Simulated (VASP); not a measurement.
Runs of VASP 6.6.1 on Be2C. Symmetry: Fm-3m, No. 225, cubic system. The conventional cell has a = 4.321 Å, b = 4.321 Å, c = 4.321 Å, α = 90.00°, β = 90.00°, γ = 90.00°. Within 2.5 Å of C (site symmetry m-3m) lie 8 Be at 1.87 Å. Within 2.5 Å of Be (site symmetry -43m) lie 4 C at 1.87 Å and 6 Be at 2.16 Å. 

```csv
level,potentials or basis,k mesh,cutoff (eV),gap on the mesh (eV),pressure (GPa)
PBE,"VASP PAW PBE potentials, release 64 (C, Be)",4 × 4 × 4,600,(c),1.4
LDA,"VASP PAW LDA potentials, release 64 (C, Be)",6 × 6 × 6,600,1.18,(a)
r2SCAN,"VASP PAW PBE potentials, release 64 (C, Be)",6 × 6 × 6,660,1.52,0.8
PBE,"VASP PAW PBE potentials, release 64 (C, Be)",6 × 6 × 6,600,1.16,1.3
r2SCAN,"VASP PAW PBE potentials, release 64 (C, Be)",4 × 4 × 4,660,(b),0.9
PBEsol,"VASP PAW PBE potentials, release 64 (C, Be)",6 × 6 × 6,600,1.06,-0.9
PBE,"VASP PAW PBE potentials, release 64 (C, Be)",10 × 10 × 10,600,1.16,1.3
```

Alike in all rows: task single point; no spin polarisation; cell as given; smearing gaussian 0.01 eV.

Task: Estimate the missing entries.

Result: (a) -7.1; (b) 1.50; (c) 1.13.

Caveats: some runs use coarse meshes; the PAW data sets were made with another functional, which shifts forces and pressure a little (at least some runs); the cell stands under tension (at least some runs).

A k mesh can miss the band edges.

Wall-clock times with 3 atoms in the input: LDA single point, 3.6 s; PBE single point (3 runs), 3 to 9.6 s each; PBEsol single point, 4.6 s; r2SCAN single point (2 runs), 19 to 28 s each. They ran on one MPI rank of AMD EPYC 7R43 (Zen 3). Launch command: `mpirun -np 1 vasp_std > vasp.out`. Each time covers all that its run computed. The hosts were shared, so the times are rough.
